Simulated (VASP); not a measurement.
# InGa3As4 (Pmm2) in VASP: notebook, part 2 of 2

VASP 6.6.1.

### Step 3. Single point, PBE

This run uses another cell than the first one, of 24.10 Å³/atom.

INCAR reads:

```
SYSTEM = InGa3As4
PREC = Accurate ; ENCUT = 520
EDIFF = 1E-6 ; ISMEAR = -1
SIGMA = 0.02 ; LREAL = .False.
LASPH = .True. ; NELM = 100
ALGO = Normal ; ISIF = 2
LWAVE = .False. ; LCHARG = .False.
GGA = PE ; NBANDS = 46
```

KPOINTS reads:

```
regular mesh
0
Gamma
  6 4 4
  0 0 0
```

POSCAR reads:

```
InGa3As4
1.0
    4.0802416900      0.0000000000      0.0000000000
    0.0000000000      8.1749279927      0.0000000000
    0.0000000000      0.0000000000      5.7794251149
Ga As In
3 4 1
Direct
    0.0000000000      0.7582199645     -0.0001614308
    0.5000000000      0.0000000000      0.4980438959
    0.0000000000      0.2417800355     -0.0001614308
    0.5000000000      0.7627617290      0.2403125228
    0.0000000000      0.0000000000      0.7413020089
    0.5000000000      0.2372382710      0.2403125228
    0.0000000000      0.5000000000      0.7799366610
    0.5000000000      0.5000000000      0.5004152504
```

Potentials or basis: VASP PAW PBE potentials, release 64 (Ga_d, As, In_d).

Started as:

```
$ cat potpaw_PBE.64/Ga_d/POTCAR potpaw_PBE.64/As/POTCAR potpaw_PBE.64/In_d/POTCAR > POTCAR
$ mpirun -np 1 vasp_std > vasp.out
```

OUTCAR:

```text
SYSTEM = InGa3As4
   PREC = Accurate
   ENCUT = 520
   EDIFF = 1E-6
   ISMEAR = -1
   LREAL = .False.
   LASPH = .True.
   NELM = 100
   ISIF = 2
   GGA = PE

 ion  position               nearest neighbor table
   1  0.000  0.758  1.000-   7 2.46   4 2.47   4 2.47   5 2.48
   2  0.500  0.000  0.498-   4 2.45   6 2.45   5 2.48   5 2.48
   3  0.000  0.242  1.000-   7 2.46   6 2.47   6 2.47   5 2.48
   4  0.500  0.763  0.240-   2 2.45   1 2.47   1 2.47   8 2.62
   5  0.000  0.000  0.741-   2 2.48   2 2.48   3 2.48   1 2.48
   6  0.500  0.237  0.240-   2 2.45   3 2.47   3 2.47   8 2.62
   7  0.000  0.500  0.780-   1 2.46   3 2.46   8 2.60   8 2.60
   8  0.500  0.500  0.500-   7 2.60   7 2.60   4 2.62   6 2.62

  LATTYP: Found a simple orthorhombic cell.
 ALAT       =     4.0802416900
 B/A-ratio  =     1.4164418566
 C/A-ratio  =     2.0035401365

  Lattice vectors:

 A1 = (  -4.0802416900,   0.0000000000,   0.0000000000)
 A2 = (   0.0000000000,   0.0000000000,   5.7794251149)
 A3 = (   0.0000000000,   8.1749279927,   0.0000000000)

Analysis of symmetry for initial positions (statically):
[... 192 lines left out ...]
  band No.  band energies     occupation
      1     -10.8774      2.00000
      2     -10.8502      2.00000
      3     -10.8407      2.00000
      4     -10.7913      2.00000
      5     -10.7900      2.00000
      6     -10.7826      2.00000
[... 1165 lines left out ...]
     45       9.9432      0.00000
     46       9.9575      0.00000

 [... further k-points ...]

------------------------ aborting loop because EDIFF is reached ----------------------------------------

  FORCE on cell =-STRESS in cart. coord.  units (eV):
  Direction    XX          YY          ZZ          XY          YZ          ZX
  --------------------------------------------------------------------------------------
  -------------------------------------------------------------------------------------
  Total        3.2278827      3.2087490      3.1768640      0.0000000      0.0000000      0.0000000
  in kB       26.8271078     26.6680869     26.4030889      0.0000000      0.0000000      0.0000000
  external PRESSURE =      26.6327612 kB  Pullay stress =       0.0000000 kB

 VOLUME and BASIS-vectors are now :
 -----------------------------------------------------------------------------
  energy-cutoff  :      520.00
  volume of cell :      192.78
      direct lattice vectors                 reciprocal lattice vectors
     4.080241690  0.000000000  0.000000000     0.245083521  0.000000000  0.000000000
     0.000000000  8.174927993  0.000000000     0.000000000  0.122325236  0.000000000
     0.000000000  0.000000000  5.779425115     0.000000000  0.000000000  0.173027590

 POSITION                                       TOTAL-FORCE (eV/Angst)
 -----------------------------------------------------------------------------------
      0.00000      6.19839      5.77849        -0.000000      0.008649     -0.003444
      2.04012      0.00000      2.87841        -0.000000     -0.000000      0.039381
      0.00000      1.97653      5.77849        -0.000000     -0.008649     -0.003444
      2.04012      6.23552      1.38887         0.000000     -0.028073     -0.001161
      0.00000      0.00000      4.28430        -0.000000     -0.000000     -0.008963
      2.04012      1.93941      1.38887         0.000000      0.028073     -0.001161
      0.00000      4.08746      4.50759        -0.000000     -0.000000      0.002352
      2.04012      4.08746      2.89211        -0.000000     -0.000000     -0.023560
 -----------------------------------------------------------------------------------
    total drift:                                0.000000      0.000000      0.000137

  FREE ENERGIE OF THE ION-ELECTRON SYSTEM (eV)
  ---------------------------------------------------
  free  energy   TOTEN  =       -32.3564056445 eV

  energy  without entropy=      -32.3561690629  energy(sigma->0) =      -32.35628735
```

OSZICAR:

```text
N       E                     dE             d eps       ncg     rms          rms(c)
DAV:   1     0.658374003518E+03    0.65837E+03   -0.32505E+04  3524   0.209E+03
DAV:   2     0.762627811126E+02   -0.58211E+03   -0.56204E+03  3496   0.574E+02
DAV:   3    -0.263016175535E+02   -0.10256E+03   -0.99851E+02  3798   0.188E+02
DAV:   4    -0.329459535281E+02   -0.66443E+01   -0.65960E+01  4254   0.467E+01
DAV:   5    -0.331078370249E+02   -0.16188E+00   -0.16173E+00  4034   0.803E+00    0.741E+00
DAV:   6    -0.324241435806E+02    0.68369E+00   -0.12455E+00  4712   0.120E+01    0.391E+00
DAV:   7    -0.323523105285E+02    0.71833E-01   -0.68772E-01  4582   0.376E+00    0.108E+00
DAV:   8    -0.323547434025E+02   -0.24329E-02   -0.11050E-01  4158   0.325E+00    0.499E-01
DAV:   9    -0.323553254056E+02   -0.58200E-03   -0.96038E-03  4140   0.107E+00    0.353E-01
DAV:  10    -0.323561213225E+02   -0.79592E-03   -0.23410E-03  4696   0.339E-01    0.160E-01
DAV:  11    -0.323564086391E+02   -0.28732E-03   -0.62724E-04  3848   0.152E-01    0.661E-02
DAV:  12    -0.323563963370E+02    0.12302E-04   -0.56687E-05  4654   0.634E-02    0.214E-02
DAV:  13    -0.323564049781E+02   -0.86411E-05   -0.25124E-05  3934   0.332E-02    0.817E-03
DAV:  14    -0.323564056445E+02   -0.66641E-06   -0.17614E-06  3094   0.163E-02
   1 F= -.32356406E+02 E0= -.32356287E+02  d E =-.236582E-03
```

Wall time 8.8 min (1 thread of Oxide Virtual Turin-like, shared host); peak memory 0.43 GiB.

Results:

```yaml
Free_energy: -32.3564 eV
Pressure: 2.7 GPa
Largest_force: 0.039 eV/Å
Band_gap_on_the_k_mesh: 0.11 eV
```

Forces in eV/Å, atoms in the order of the input:
```
Ga   0.000  0.009 -0.003
Ga   0.000  0.000  0.039
Ga   0.000 -0.009 -0.003
As   0.000 -0.028 -0.001
As   0.000  0.000 -0.009
As   0.000  0.028 -0.001
As   0.000  0.000  0.002
In   0.000  0.000 -0.024
```

Caveat: semilocal functionals underestimate gaps, and a narrow one can read as zero; spin-orbit coupling is left out, which moves the levels of the heavy elements.

### Step 4. Single point, PBE

This run uses another cell than the first one, of 25.12 Å³/atom.

INCAR reads:

```
ALGO = Normal
EDIFF = 1E-7
ENCUT = 520
GGA = PE
ISIF = 2
ISMEAR = -1
LASPH = True
LCHARG = False
LREAL = False
LWAVE = False
NBANDS = 46
NELM = 100
PREC = Accurate
SIGMA = 0.02
```

KPOINTS reads:

```
k-points
0
Gamma
  6 4 4
```

POSCAR reads:

```
InGa3As4
1.0
    4.1364811103      0.0000000000      0.0000000000
    0.0000000000      8.2904735951      0.0000000000
    0.0000000000      0.0000000000      5.8593775623
Ga As In
3 4 1
Direct
    0.0000000000      0.7580414019     -0.0002489530
    0.5000000000      0.0000000000      0.4980044442
    0.0000000000      0.2419585981     -0.0002489530
    0.5000000000      0.7623847081      0.2406404708
    0.0000000000      0.0000000000      0.7416947352
    0.5000000000      0.2376152919      0.2406404708
    0.0000000000      0.5000000000      0.7791784308
    0.5000000000      0.5000000000      0.5003393542
```

Started as:

```
$ cat potpaw_PBE.64/Ga_d/POTCAR potpaw_PBE.64/As/POTCAR potpaw_PBE.64/In_d/POTCAR > POTCAR
$ mpirun -np 1 vasp_std > vasp.out
```

It took 11 min on 1 thread of Oxide Virtual Turin-like, shared host; peak memory 0.46 GiB.

It converged, with:

| Property | Result |
| --- | --- |
| Free energy | -32.4269 eV |
| Pressure | 0.1 GPa |
| Largest force | 0.007 eV/Å |
| Band gap on the k mesh | 0.04 eV (least direct gap 0.05 eV) |

Forces on the atoms (eV/Å):
```
Ga   0.000  0.001 -0.001
Ga   0.000  0.000  0.002
Ga   0.000 -0.001 -0.001
As   0.000 -0.005  0.004
As   0.000  0.000 -0.001
As   0.000  0.005  0.004
As   0.000  0.000 -0.004
In   0.000  0.000 -0.002
```

Levels at points of the mesh, in eV from the valence-band top:
| k point | band 33 | band 34 | band 35 | band 36 | band 37 | band 38 | band 39 | band 40 |
| --- | --- | --- | --- | --- | --- | --- | --- | --- |
| (0.00, 0.00, 0.00) | -0.95 | -0.12 | -0.05 | -0.01 | 0.04 | 1.51 | 1.71 | 2.30 |
| (0.50, 0.00, 0.00) | -2.35 | -2.31 | -1.27 | -0.94 | 1.54 | 1.58 | 1.67 | 1.85 |
| (0.00, 0.50, 0.00) | -1.27 | -1.13 | -0.39 | -0.07 | 1.69 | 1.76 | 1.82 | 2.56 |
| (0.50, 0.50, 0.00) | -2.36 | -2.30 | -2.18 | -1.97 | 2.34 | 2.72 | 2.73 | 2.73 |
| (0.00, 0.00, 0.50) | -1.19 | -1.03 | -1.00 | -0.69 | 0.72 | 0.88 | 2.00 | 2.11 |
| (0.50, 0.00, 0.50) | -1.21 | -1.03 | -1.03 | -0.87 | 0.67 | 0.95 | 4.11 | 4.21 |
| (0.00, 0.50, 0.50) | -1.44 | -1.43 | -1.42 | -0.79 | 1.83 | 1.88 | 1.98 | 2.38 |
| (0.50, 0.50, 0.50) | -1.76 | -1.74 | -1.69 | -1.69 | 2.65 | 2.71 | 2.76 | 2.89 |

Caveat: semilocal functionals underestimate gaps, and a narrow one can read as zero; spin-orbit coupling is left out, which moves the levels of the heavy elements.

### Step 5. Summary

| task | cell | cutoff (eV) | gap on the mesh (eV) | pressure (GPa) | largest force (eV/Å) |
| --- | --- | --- | --- | --- | --- |
| relaxation of cell and atoms | relaxed from a = 3.962, b = 7.923, c = 5.603 Å, 8 atoms, atomic positions A | 600 | 0.04 | 0.0 | - |
| single point | a = 4.080, b = 8.175, c = 5.779 Å, 8 atoms, atomic positions B | 520 | 0.11 | 2.7 | 0.04 |
| single point | a = 4.136, b = 8.290, c = 5.859 Å, 8 atoms, atomic positions C | 520 | 0.04 | 0.1 | 0.01 |

Alike in all rows: level PBE; potentials or basis VASP PAW PBE potentials, release 64 (Ga_d, As, In_d); no spin polarisation; k mesh 6 × 4 × 4; smearing fermi-dirac 0.02 eV.

Caveats: semilocal functionals underestimate gaps, and a narrow one can read as zero; spin-orbit coupling is left out, which moves the levels of the heavy elements.

Total energies depend on the potentials used, so only differences within one code and one set of settings carry meaning.
